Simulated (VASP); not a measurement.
Input of a VASP 6.6.1 run:

The input INCAR:

```
  ALGO = Normal
  EDIFF = 1E-7
  ENCUT = 520
  GGA = PS
  ISIF = 2
  ISMEAR = 0
  LASPH = T
  LCHARG = T
  LELF = T
  LREAL = F
  LVHAR = T
  LWAVE = F
  NBANDS = 16
  NELM = 100
  PREC = Accurate
  SIGMA = 0.02
```

KPOINTS

```
k-points
0
Gamma
  8 8 6
```

POSCAR

```
BP
1.0
    2.3279037773      2.3279037773      0.0000000000
   -2.2590650944      2.2590650944      0.0000000000
    0.0000000000      0.0000000000      4.4881522270
B P
2 2
Direct
    0.0000000000      0.0000000000     -0.0012937794
    0.5000000000      0.5000000000      0.4987062206
    0.5000000000      0.0000000000      0.7512937794
    0.0000000000      0.5000000000      0.2512937794
```

Potentials or basis: VASP PAW PBE potentials, release 64 (B, P).

Launch:

```sh
$ cat potpaw_PBE.64/B/POTCAR potpaw_PBE.64/P/POTCAR > POTCAR
$ mpirun -np 1 vasp_std > vasp.out
```

(1) What does it give for the band gap on the k mesh?

(2) Predict the pressure.

Answers

(1) 0.75 eV.

(2) -3.4 GPa.

Caveat: the cell differs from its parent crystal (uniaxial strain along a: +3.0 %, then relaxed in part); the PAW data sets were made with another functional, which shifts forces and pressure a little.

The PBEsol single point behind this (4 atoms in its input) took 28 s of wall time on one MPI rank of AMD EPYC 9R45 (Zen 5). The host was shared, so the time is rough.
